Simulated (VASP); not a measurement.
# Fe (Im-3m) in VASP: further runs, part 2 of 2

VASP 6.6.1.

### 4 Single point, PBE, collinear spin, zero start

INCAR

```
SYSTEM = Fe
PREC = Accurate
ENCUT = 600
EDIFF = 1E-6
ISMEAR = 0
SIGMA = 0.1
LREAL = .False.
LASPH = .True.
NELM = 200
ALGO = Normal
ISIF = 2
LWAVE = .False.
LCHARG = .True.
ISPIN = 2
MAGMOM = 0
LORBIT = 11
NUPDOWN = 0.0
LMAXMIX = 4
GGA = PE
LELF = .True.
LVHAR = .True.
NBANDS = 14
GGA_COMPAT = .False.
```

KPOINTS

```
regular mesh
0
Gamma
  13 13 13
  0 0 0
```

POSCAR

```
Fe
1.0
   -1.4550000000      1.4550000000      1.4550000000
    1.4550000000     -1.4550000000      1.4550000000
    1.4550000000      1.4550000000     -1.4550000000
Fe
1
Direct
    0.0000000000      0.0000000000      0.0000000000
```

Potentials or basis: VASP PAW PBE potentials, release 64 (Fe).

The run is started by

```
> cat potpaw_PBE.64/Fe/POTCAR > POTCAR
> mpirun -np 1 vasp_std > vasp.out
```

OUTCAR:

```text
SYSTEM = Fe
   PREC = Accurate
   ENCUT = 600
   EDIFF = 1E-6
   ISMEAR = 0
   LREAL = .False.
   LASPH = .True.
   NELM = 200
   ISIF = 2
   ISPIN = 2
   LORBIT = 11
   NUPDOWN = 0.0
   GGA = PE

 ion  position               nearest neighbor table
   1  0.000  0.000  0.000-

  LATTYP: Found a body centered cubic cell.
 ALAT       =     2.9100000000

  Lattice vectors:

 A1 = (  -1.4550000000,   1.4550000000,   1.4550000000)
 A2 = (   1.4550000000,  -1.4550000000,   1.4550000000)
 A3 = (   1.4550000000,   1.4550000000,  -1.4550000000)

Analysis of symmetry for initial positions (statically):
=====================================================================
 Subroutine PRICEL returns:
 Original cell was already a primitive cell.

 Routine SETGRP: Setting up the symmetry group for a
 body centered cubic supercell.

 Subroutine GETGRP returns: Found 48 space group operations
 (whereof 48 operations were pure point group operations)
 out of a pool of 48 trial point group operations.

The static configuration has the point symmetry O_h .

Analysis of symmetry for dynamics (positions and initial velocities):
=====================================================================
 Subroutine PRICEL returns:
 Original cell was already a primitive cell.

 Routine SETGRP: Setting up the symmetry group for a
 body centered cubic supercell.

 Subroutine GETGRP returns: Found 48 space group operations
 (whereof 48 operations were pure point group operations)
 out of a pool of 48 trial point group operations.

The dynamic configuration has the point symmetry O_h .

Analysis of structural, dynamic, and magnetic symmetry:
=====================================================================
 Subroutine PRICEL returns:
 Original cell was already a primitive cell.

 Routine SETGRP: Setting up the symmetry group for a
 body centered cubic supercell.

 Subroutine GETGRP returns: Found 48 space group operations
[... 164 lines left out ...]
      3       3.6492      1.00000
      4       3.6492      1.00000
      5       5.0411      0.66765
      6       5.0411      0.66764
      7      29.1219      0.00000
      8      29.1219      0.00000
      9      29.1219      0.00000
     10      33.8580      0.00000
     11      33.8580      0.00000
     12      35.9459      0.00000
     13      35.9560      0.00000
     14      35.9716      0.00000
[... 379 lines left out ...]
      3       3.1509      1.00000
      4       4.9397      0.96915
      5       5.1376      0.17581
      6       5.8230      0.00000
      7      17.8971      0.00000
      8      21.8035      0.00000
      9      23.4421      0.00000
     10      30.7227      0.00000
     11      34.4734      0.00000
     12      36.6706      0.00000
     13      38.4846      0.00000
     14      41.7411      0.00000

 [... further k-points ...]

 spin component 2

 k-point     1 :       0.0000    0.0000    0.0000
  band No.  band energies     occupation
      1      -2.8832      1.00000
      2       3.6492      1.00000
      3       3.6492      1.00000
      4       3.6492      1.00000
      5       5.0411      0.66765
      6       5.0411      0.66764
      7      29.1219      0.00000
      8      29.1219      0.00000
      9      29.1219      0.00000
     10      33.8580      0.00000
     11      33.8580      0.00000
     12      35.9459      0.00000
     13      35.9507      0.00000
     14      35.9703      0.00000
[... 379 lines left out ...]
      3       3.1509      1.00000
      4       4.9397      0.96915
      5       5.1376      0.17581
      6       5.8230      0.00000
      7      17.8971      0.00000
      8      21.8035      0.00000
      9      23.4421      0.00000
     10      30.7227      0.00000
     11      34.4734      0.00000
     12      36.6706      0.00000
     13      38.4846      0.00000
     14      41.7411      0.00000

 [... further k-points ...]

------------------------ aborting loop because EDIFF is reached ----------------------------------------

  FORCE on cell =-STRESS in cart. coord.  units (eV):
  Direction    XX          YY          ZZ          XY          YZ          ZX
  --------------------------------------------------------------------------------------
  -------------------------------------------------------------------------------------
  Total       -2.2863719     -2.2863719     -2.2863719      0.0000000      0.0000000     -0.0000000
  in kB     -297.3092958   -297.3092958   -297.3092958      0.0000000      0.0000000     -0.0000000
  external PRESSURE =    -297.3092958 kB  Pullay stress =       0.0000000 kB

 VOLUME and BASIS-vectors are now :
 -----------------------------------------------------------------------------
  energy-cutoff  :      600.00
  volume of cell :       12.32
      direct lattice vectors                 reciprocal lattice vectors
    -1.455000000  1.455000000  1.455000000     0.000000000  0.343642612  0.343642612
     1.455000000 -1.455000000  1.455000000     0.343642612  0.000000000  0.343642612
     1.455000000  1.455000000 -1.455000000     0.343642612  0.343642612  0.000000000

 POSITION                                       TOTAL-FORCE (eV/Angst)
 -----------------------------------------------------------------------------------
      0.00000      0.00000      0.00000        -0.000000      0.000000      0.000000
 -----------------------------------------------------------------------------------
    total drift:                                0.000000     -0.000000      0.000000

  FREE ENERGIE OF THE ION-ELECTRON SYSTEM (eV)
  ---------------------------------------------------
  free  energy   TOTEN  =        -7.5707677526 eV

  energy  without entropy=       -7.5488970057  energy(sigma->0) =       -7.55983238

 total charge

# of ion       s       p       d       tot
------------------------------------------
    1        0.444   0.458   6.204   7.106

 magnetization (x)

# of ion       s       p       d       tot
------------------------------------------
    1       -0.000  -0.000  -0.000  -0.000
```

OSZICAR:

```text
N       E                     dE             d eps       ncg     rms          rms(c)
DAV:   1     0.236227767530E+02    0.23623E+02   -0.44334E+03  5102   0.803E+02
DAV:   2    -0.803074902717E+01   -0.31654E+02   -0.29608E+02  5094   0.135E+02
DAV:   3    -0.912060213901E+01   -0.10899E+01   -0.10743E+01  5770   0.251E+01
DAV:   4    -0.912458662831E+01   -0.39845E-02   -0.39838E-02  5400   0.138E+00
DAV:   5    -0.912460775478E+01   -0.21126E-04   -0.21126E-04  5838   0.103E-01    0.104E+01
DAV:   6    -0.778941948614E+01    0.13352E+01   -0.13957E+01  5808   0.424E+01    0.369E+00
DAV:   7    -0.758640784306E+01    0.20301E+00   -0.14457E+00  5844   0.126E+01    0.783E-01
DAV:   8    -0.757417517997E+01    0.12233E-01   -0.15751E-02  6714   0.928E-01    0.312E-01
DAV:   9    -0.757076082994E+01    0.34144E-02   -0.27440E-03  6232   0.253E-01    0.658E-02
DAV:  10    -0.757076889565E+01   -0.80657E-05   -0.55916E-06  5598   0.179E-02    0.247E-02
DAV:  11    -0.757076782946E+01    0.10662E-05   -0.22610E-07  4062   0.332E-03    0.155E-03
DAV:  12    -0.757076775257E+01    0.76891E-07   -0.13706E-08  2772   0.121E-03
   1 F= -.75707678E+01 E0= -.75598324E+01  d E =-.218707E-01  mag=     0.0000
```

Wall time 25 s (1 thread of Intel Xeon 8481C, shared host); peak memory 0.15 GiB.

What came out:

```yaml
Free_energy: -7.5708 eV
Pressure: -29.7 GPa
Net_moment: 0.00 μB per cell
Valence_electrons_inside_the_program's_atomic_spheres: Fe 7.11
```

Caveat: the cell stands under tension; the total moment is fixed, so each spin has its own Fermi level.

### 5 Summary

| spin | fixed moment (μB) | pressure (GPa) | moment (μB) |
| --- | --- | --- | --- |
| collinear, ferromagnetic start | 3.18 | 9.3 | 3.18 |
| collinear, ferromagnetic start | 1.06 | -25.4 | 1.06 |
| collinear, zero start | 0.0 | -29.7 | 0.00 |

Alike in all rows: task single point; level PBE; potentials or basis VASP PAW PBE potentials, release 64 (Fe); cell as given; k mesh 13 × 13 × 13; cutoff (eV) 600; smearing gaussian 0.1 eV.

Caveats: the total moment is fixed, so each spin has its own Fermi level and the state may be an excited one (at least some runs); the cell stands under tension (at least some runs); the cell stands under pressure (at least some runs); the total moment is fixed, so each spin has its own Fermi level (at least some runs).

Absolute energies hang on the potentials; compare differences alone.
